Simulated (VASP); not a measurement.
# Be (P6_3/mmc) in VASP: single point with PBEsol

Aim: the single point of Be with PBEsol.

Everything below comes from runs of VASP 6.6.1. Logs are shortened: lines on timing, memory, paths and dates and some standing lists are left out, and cuts for length are marked.

## 1. The cell of the first run

The structure is hexagonal, space group P6_3/mmc (No. 194). Conventional cell: a = 2.255 Å, b = 2.255 Å, c = 3.558 Å, α = 90.00°, β = 90.00°, γ = 120.00°. Within 2.9 Å of Be (site symmetry -6m2) lie 12 Be at 2.20 to 2.25 Å.

## 2. Single point, PBEsol

The input, INCAR:

```
PREC = Accurate ; ENCUT = 600
EDIFF = 1E-6 ; ISMEAR = 0
SIGMA = 0.1 ; LREAL = F
LASPH = T ; NELM = 120
ALGO = Normal ; ISIF = 2
LWAVE = F ; LCHARG = F
GGA = PS ; NBANDS = 9
GGA_COMPAT = F
```

The input, KPOINTS:

```
Automatic mesh
0
Gamma
  21 21 12
```

The input, POSCAR:

```
Be
1.0
    2.2547857871      0.0000000000      0.0000000000
   -1.1273928935      1.9527017717      0.0000000000
    0.0000000000      0.0000000000      3.5579465353
Be
2
Direct
    0.3333333333      0.6666666667      0.2500000000
    0.6666666667      0.3333333333      0.7500000000
```

Potentials or basis: VASP PAW PBE potentials, release 64 (Be).

Started as:

```bash
$ cat potpaw_PBE.64/Be/POTCAR > POTCAR
$ mpirun -np 1 vasp_std > vasp.out
```

OUTCAR:

```text
PREC = Accurate
   ENCUT = 600
   EDIFF = 1E-6
   ISMEAR = 0
   LREAL = F
   LASPH = T
   NELM = 120
   ISIF = 2
   GGA = PS

 ion  position               nearest neighbor table
   1  0.333  0.667  0.250-   2 2.20   2 2.20   2 2.20   2 2.20   2 2.20   2 2.20
   2  0.667  0.333  0.750-   1 2.20   1 2.20   1 2.20   1 2.20   1 2.20   1 2.20

  LATTYP: Found a hexagonal cell.
 ALAT       =     2.2547857871
 C/A-ratio  =     1.5779532387

  Lattice vectors:

 A1 = (   2.2547857871,   0.0000000000,   0.0000000000)
 A2 = (  -1.1273928935,   1.9527017717,   0.0000000000)
 A3 = (   0.0000000000,   0.0000000000,   3.5579465353)

Analysis of symmetry for initial positions (statically):
=====================================================================
 Subroutine PRICEL returns:
 Original cell was already a primitive cell.

 Routine SETGRP: Setting up the symmetry group for a
 hexagonal supercell.

 Subroutine GETGRP returns: Found 24 space group operations
 (whereof 12 operations were pure point group operations)
 out of a pool of 24 trial point group operations.

The static configuration has the point symmetry D_3d.
 The point group associated with its full space group is D_6h.

Analysis of symmetry for dynamics (positions and initial velocities):
=====================================================================
 Subroutine PRICEL returns:
 Original cell was already a primitive cell.

 Routine SETGRP: Setting up the symmetry group for a
 hexagonal supercell.

 Subroutine GETGRP returns: Found 24 space group operations
 (whereof 12 operations were pure point group operations)
 out of a pool of 24 trial point group operations.

The dynamic configuration has the point symmetry D_3d.
 The point group associated with its full space group is D_6h.

 Subroutine INISYM returns: Found 24 space group operations
 (whereof 12 operations are pure point group operations),
 and found     1 'primitive' translations

----------------------------------------------------------------------------------------

                                     Primitive cell

  volume of cell :      15.6654

  direct lattice vectors                    reciprocal lattice vectors
     2.254785787  0.000000000  0.000000000     0.443501110  0.256055485  0.000000000
    -1.127392893  1.952701772  0.000000000     0.000000000  0.512110971  0.000000000
     0.000000000  0.000000000  3.557946535     0.000000000  0.000000000  0.281060997

  length of vectors
     2.254785787  2.254785787  3.557946535     0.512110971  0.512110971  0.281060997

  position of ions in fractional coordinates (direct lattice)
     0.333333333  0.666666667  0.250000000
     0.666666667  0.333333333  0.750000000

  ion indices of the primitive-cell ions
   primitive index   ion index
                 1           1
                 2           2

----------------------------------------------------------------------------------------

 KPOINTS: Automatic mesh

Automatic generation of k-mesh.
 Grid dimensions read from file:
 generate k-points for:   21   21   12

 Generating k-lattice:

  Cartesian coordinates                     Fractional coordinates (reciprocal lattice)
     0.021119100  0.012193118  0.000000000     0.047619048  0.000000000  0.000000000
     0.000000000  0.024386237  0.000000000     0.000000000  0.047619048  0.000000000
     0.000000000  0.000000000  0.023421750     0.000000000  0.000000000  0.083333333

  Length of vectors
     0.024386237  0.024386237  0.023421750

  Shift w.r.t. Gamma in fractional coordinates (k-lattice)
     0.000000000  0.000000000  0.000000000

 Subroutine IBZKPT returns following result:
 ===========================================

 Found    336 irreducible k-points:

 Following reciprocal coordinates:
            Coordinates               Weight
  0.000000  0.000000  0.000000      1.000000
  0.047619 -0.000000  0.000000      6.000000
  0.095238  0.000000  0.000000      6.000000
  0.142857  0.000000  0.000000      6.000000
  0.190476  0.000000  0.000000      6.000000
  0.238095 -0.000000  0.000000      6.000000
[... 16 lines left out ...]
  0.142857  0.095238  0.000000     12.000000
  0.190476  0.095238  0.000000     12.000000
 [... further k-points ...]
   k-points           NKPTS =    336   k-points in BZ     NKDIM =    336   number of bands    NBANDS=      9
   number of dos      NEDOS =    301   number of ions     NIONS =      2
   total plane-waves  NPLWV =   9072
   dimension x,y,z NGX =    18 NGY =   18 NGZ =   28
   dimension x,y,z NGXF=    36 NGYF=   36 NGZF=   56
   ions per type =               2
   NGX,Y,Z   is equivalent  to a cutoff of  13.27, 13.27, 13.08 a.u.
   NGXF,Y,Z  is equivalent  to a cutoff of  26.54, 26.54, 26.17 a.u.
 SYSTEM =  unknown system
   PREC   = accura    normal or accurate (medium, high low for compatibility)
   ISTART =      0    job   : 0-new  1-cont  2-samecut
   ICHARG =      2    charge: 1-file 2-atom 10-const
   ISPIN  =      1    spin polarized calculation?
   LNONCOLLINEAR =      F non collinear calculations
   LSORBIT =      F    spin-orbit coupling
   LASPH  =      T    aspherical Exc in radial PAW
   ENCUT  =  600.0 eV  44.10 Ry    6.64 a.u.   4.50  4.50  7.11*2*pi/ulx,y,z
   NELM   =    120;   NELMIN=  2; NELMDL= -5     # of ELM steps
   EDIFF  = 0.1E-05   stopping-criterion for ELM
   LREAL  =      F    real-space projection
   EDIFFG = 0.1E-04   stopping-criterion for IOM
   NSW    =      0    number of steps for IOM
   IBRION =     -1    ionic relax: 0-MD 1-quasi-New 2-CG
   NFREE  =      0    steps in history (QN), initial steepest desc. (CG)
   ISIF   =      2    stress and relaxation
   ISYM   =      2    0-nonsym 1-usesym 2-fastsym
   POTIM  = 0.5000    time-step for ionic-motion
   TEBEG  =    0.0;   TEEND  =   0.0 temperature during run
   PSTRESS=    0.0 pullay stress
   NELECT =       4.0000    total number of electrons
   NUPDOWN=      -1.0000    fix difference up-down
   EMIN   =  10.00;   EMAX   =-10.00  energy-range for DOS
   EFERMI =   0.00;   METHOD = LEGACY
   ISMEAR =     0;   SIGMA  =   0.10  broadening in eV -4-tet -1-fermi 0-gaus
   EFERMI_NEDOS =   21; number of points for ismear=-14 and -15
   IALGO  =     38    algorithm
   IMIX   =      4    mixing-type and parameters
     AMIX     =   0.40;   BMIX     =  1.00
     AMIX_MAG =   1.60;   BMIX_MAG =  1.00
  volume/ion in A,a.u.               =       7.83        52.86
  Fermi-wavevector in a.u.,A,eV,Ry     =   1.038599  1.962668 14.676443  1.078688
  Thomas-Fermi vector in A             =   2.173091
   LORBIT       =      0    0 simple, 1 ext, 2 COOP (PROOUT), +10 PAW based schemes
   GGA     = PS    functional components
   LHFCALC =     F    Hartree Fock is set to
   AEXX    =    0.0000 exact exchange contribution
   IVDW    =     0    specifies the selected vdW correction
   LEPSILON=     F    determine dielectric tensor
   LRPA    =     F    only Hartree local field effects (RPA)
 non-spin polarized calculation
 Gauss-broadening in eV      SIGMA  =   0.10
  energy-cutoff  :      600.00
  volume of cell :       15.67
 maximum number of plane-waves:       539
 NGX is ok and might be reduce to    18

 number of electron       4.0000000 magnetization

 Free energy of the ion-electron system (eV)
  ---------------------------------------------------
  ext. energy  EPLUGINS =         0.00000000
  ---------------------------------------------------
  free energy    TOTEN  =        -7.99302999 eV

  energy without entropy =       -7.99153021  energy(sigma->0) =       -7.99228010

 E-fermi :   7.1260     XC(G=0): -10.6388

 val. band max:        7.1237481293   @ k =   0.3333   0.0476   0.0000
 cond. band min:       7.1458799663   @ k =   0.3333   0.2857   0.0833
 fundamental gap:      0.0221318371
 Fermi energy:         7.1260389622

 k-point     1 :       0.0000    0.0000    0.0000
  band No.  band energies     occupation
      1      -4.3030      2.00000
      2       2.5789      2.00000
      3       8.2139      0.00000
      4      23.2463      0.00000
      5      23.2463      0.00000
      6      26.0992      0.00000
      7      26.0992      0.00000
      8      28.1358      0.00000
      9      34.3754      0.00000

 k-point     2 :       0.0476   -0.0000    0.0000
  band No.  band energies     occupation
      1      -4.2376      2.00000
      2       2.6651      2.00000
      3       8.2326      0.00000
      4      22.6875      0.00000
      5      22.8135      0.00000
      6      26.1082      0.00000
      7      26.3383      0.00000
      8      28.0177      0.00000
      9      33.2012      0.00000

 k-point     3 :       0.0952    0.0000    0.0000
  band No.  band energies     occupation
      1      -4.0416      2.00000
      2       2.9236      2.00000
      3       8.2857      0.00000
      4      21.2671      0.00000
      5      21.8898      0.00000
      6      26.0849      0.00000
      7      26.6493      0.00000
      8      27.6163      0.00000
      9      31.4035      0.00000

 k-point     4 :       0.1429    0.0000    0.0000
  band No.  band energies     occupation
      1      -3.7147      2.00000
      2       3.3537      2.00000
      3       8.3616      0.00000
      4      19.4244      0.00000
      5      20.8575      0.00000
      6      25.9350      0.00000
      7      26.6553      0.00000
      8      26.8015      0.00000
      9      29.4961      0.00000

 k-point     5 :       0.1905    0.0000    0.0000
  band No.  band energies     occupation
      1      -3.2567      2.00000
      2       3.9543      2.00000
      3       8.4302      0.00000
      4      17.4890      0.00000
      5      19.8632      0.00000
      6      25.3990      0.00000
      7      25.4488      0.00000
      8      26.3575      0.00000
      9      27.9397      0.00000

 k-point     6 :       0.2381   -0.0000    0.0000
  band No.  band energies     occupation
      1      -2.6679      2.00000
      2       4.7234      2.00000
      3       8.4208      0.00000
      4      15.6985      0.00000
      5      18.9664      0.00000
      6      23.6160      0.00000
      7      24.1159      0.00000
      8      25.8984      0.00000
      9      27.2141      0.00000
[... 169 lines left out ...]
 k-point    21 :       0.4762    0.0476    0.0000
  band No.  band energies     occupation
      1       2.0983      2.00000
      2       4.0087      2.00000
      3      10.7971      0.00000
      4      13.6488      0.00000
      5      13.8803      0.00000
      6      15.3051      0.00000
      7      18.3347      0.00000
      8      24.0378      0.00000
      9      27.3368      0.00000

 k-point    22 :       0.0952    0.0952    0.0000
  band No.  band energies     occupation
      1      -3.5182      2.00000
      2       3.6114      2.00000
      3       8.4081      0.00000
      4      18.9748      0.00000
      5      19.6387      0.00000
      6      25.9427      0.00000
      7      26.2771      0.00000
      8      26.3586      0.00000
      9      30.3301      0.00000

 k-point    23 :       0.1429    0.0952    0.0000
  band No.  band energies     occupation
      1      -3.0595      2.00000
      2       4.2113      2.00000
      3       8.4831      0.00000
      4      17.1846      0.00000
      5      18.5992      0.00000
      6      25.1349      0.00000
      7      25.3650      0.00000
      8      25.7321      0.00000
      9      29.6728      0.00000

 k-point    24 :       0.1905    0.0952    0.0000
  band No.  band energies     occupation
      1      -2.4696      2.00000
      2       4.9794      2.00000
      3       8.5018      0.00000
      4      15.3843      0.00000
      5      17.6952      0.00000
      6      23.4909      0.00000
      7      24.2410      0.00000
      8      25.2439      0.00000
      9      29.0680      0.00000

 [... further k-points ...]

------------------------ aborting loop because EDIFF is reached ----------------------------------------

  FORCE on cell =-STRESS in cart. coord.  units (eV):
  Direction    XX          YY          ZZ          XY          YZ          ZX
  --------------------------------------------------------------------------------------
  -------------------------------------------------------------------------------------
  Total        0.0378924      0.0378924      0.0451266      0.0000000     -0.0000000      0.0000000
  in kB        3.8754526      3.8754526      4.6153291      0.0000000     -0.0000000      0.0000000
  external PRESSURE =       4.1220781 kB  Pullay stress =       0.0000000 kB

 VOLUME and BASIS-vectors are now :
 -----------------------------------------------------------------------------
  energy-cutoff  :      600.00
  volume of cell :       15.67
      direct lattice vectors                 reciprocal lattice vectors
     2.254785787  0.000000000  0.000000000     0.443501110  0.256055485  0.000000000
    -1.127392893  1.952701772  0.000000000     0.000000000  0.512110971  0.000000000
     0.000000000  0.000000000  3.557946535     0.000000000  0.000000000  0.281060997

 POSITION                                       TOTAL-FORCE (eV/Angst)
 -----------------------------------------------------------------------------------
     -0.00000      1.30180      0.88949         0.000000     -0.000000      0.000000
      1.12739      0.65090      2.66846        -0.000000      0.000000      0.000000
 -----------------------------------------------------------------------------------
    total drift:                                0.000000     -0.000000      0.000000

  FREE ENERGIE OF THE ION-ELECTRON SYSTEM (eV)
  ---------------------------------------------------
  free  energy   TOTEN  =        -7.9930299883 eV

  energy  without entropy=       -7.9915302100  energy(sigma->0) =       -7.99228010
```

Run time: 23 s. Hardware: 1 thread of Intel Xeon 8481C, shared host; peak memory 0.16 GiB.

Results:

```
Free energy            : -7.9930 eV
Pressure               : 0.4 GPa
Band gap on the k mesh : zero (bands 2 and 3 overlap by 2.09 eV)
```

Caveat: the PAW data sets were made with another functional, which shifts forces and pressure a little.

The gap in the log of VASP goes by the Fermi energy; the results here count the filled bands.